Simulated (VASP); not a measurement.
## Mg3BiSb: single point with r2SCAN

Crystal: Mg3BiSb.

```xyz
5
Lattice="4.7066 0.0000 0.0000 -2.3533 4.0761 0.0000 0.0000 0.0000 7.4657" Properties=species:S:1:pos:R:3 pbc="T T T"
Mg    0.0000    0.0000    0.0373
Mg    0.0000    2.7174    2.7202
Mg    2.3533    1.3587    4.6817
Sb    2.3533    1.3587    1.7026
Bi    0.0000    2.7174    5.7895
```

* Program: VASP 6.6.1
* Task: single point
* Functional: r2SCAN
* Potentials or basis: VASP PAW PBE potentials, release 64 (Mg, Sb, Bi_d)
* Cutoff: 520 eV
* k mesh: 6 × 6 × 4
* Occupations: fermi-dirac, width 0.02 eV
* Spin: no spin polarisation

```yaml
Pressure: -2.5 GPa
Largest_force: 0.119 eV/Å
Band_gap_on_the_k_mesh: 0.53 eV (least direct gap 0.75 eV)
```

Forces on the atoms (eV/Å):
```
Mg   0.000  0.000 -0.011
Mg   0.000  0.000  0.005
Mg   0.000  0.000  0.006
Sb   0.000  0.000  0.118
Bi   0.000  0.000 -0.119
```

Stress tensor (GPa, compression positive):
```
-2.52  0.00  0.00
 0.00 -2.52  0.00
 0.00  0.00 -2.37
```

Levels at points of the mesh, in eV from the valence-band top:
```csv
k point,band 10,band 11,band 12,band 13,band 14,band 15,band 16,band 17
"(0.00, 0.00, 0.00)",-1.09,-0.28,-0.28,0.00,0.75,1.43,3.37,3.37
"(0.50, 0.00, 0.00)",-3.12,-2.24,-2.06,-0.81,0.70,2.10,2.49,3.12
"(0.00, 0.00, 0.50)",-0.91,-0.91,-0.48,-0.48,1.80,1.96,2.99,2.99
"(0.50, 0.00, 0.50)",-1.85,-1.71,-1.47,-1.42,0.66,1.55,2.04,2.69
```

It took 9.9 min on 1 thread of Oxide Virtual Turin-like Processor (shared host), peak memory 0.3 GiB.

Caveat: the PAW data sets were made with another functional, which shifts forces and pressure a little; spin-orbit coupling is left out, which moves the levels of the heavy elements. A k mesh can miss the band edges.
